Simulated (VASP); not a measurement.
Input of a VASP 6.6.1 run:

File INCAR:

```
SYSTEM = Li2O
ALGO     = Normal         ! electronic algorithm
EDIFF    = 1E-8           ! SCF threshold, eV
ENCUT    = 650            ! plane-wave cutoff, eV
GGA      = CA             ! functional
GGA_COMPAT= .False.      
ISIF     = 2              ! what is computed and relaxed
ISMEAR   = -1             ! smearing method
LASPH    = .True.         ! aspherical terms in the spheres
LCHARG   = .False.        ! write CHGCAR
LEFG     = .True.       
LREAL    = .False.        ! projectors in reciprocal space
LWAVE    = .False.        ! write WAVECAR
NBANDS   = 13             ! bands
NELM     = 120            ! most SCF steps
PREC     = Accurate       ! precision mode
SIGMA    = 0.03           ! smearing width, eV
```

Contents of KPOINTS:

```
k-points
0
Gamma
  10 10 10
  0 0 0
```

File POSCAR:

```
Li2O
1.0
    0.0000000000      2.3268543819      2.3268543819
    2.3268543819      0.0000000000      2.3268543819
    2.3268543819      2.3268543819      0.0000000000
Li O
2 1
Direct
    0.7500000000      0.7500000000      0.7500000000
    0.2500000000      0.2500000000      0.2500000000
    0.0000000000      0.0000000000      0.0000000000
```

Potentials or basis: VASP PAW LDA potentials, release 64 (Li_sv, O).

The run is started by

```sh
$ cat potpaw_LDA.64/Li_sv/POTCAR potpaw_LDA.64/O/POTCAR > POTCAR
$ mpirun -np 1 vasp_std > vasp.out
```

Question: Estimate the band gap on the k mesh.

Answer: 4.76 eV (least direct gap 5.09 eV).

Question: Predict the pressure.

Answer: -8.6 GPa.

Caveat: the cell stands under tension. A k mesh can miss the band edges.

Time and hardware: the VASP run behind this (3 atoms in its input) took 12 s (wall time) on one MPI rank of Intel Xeon 6975P-C (Granite Rapids). The host was shared with other jobs.
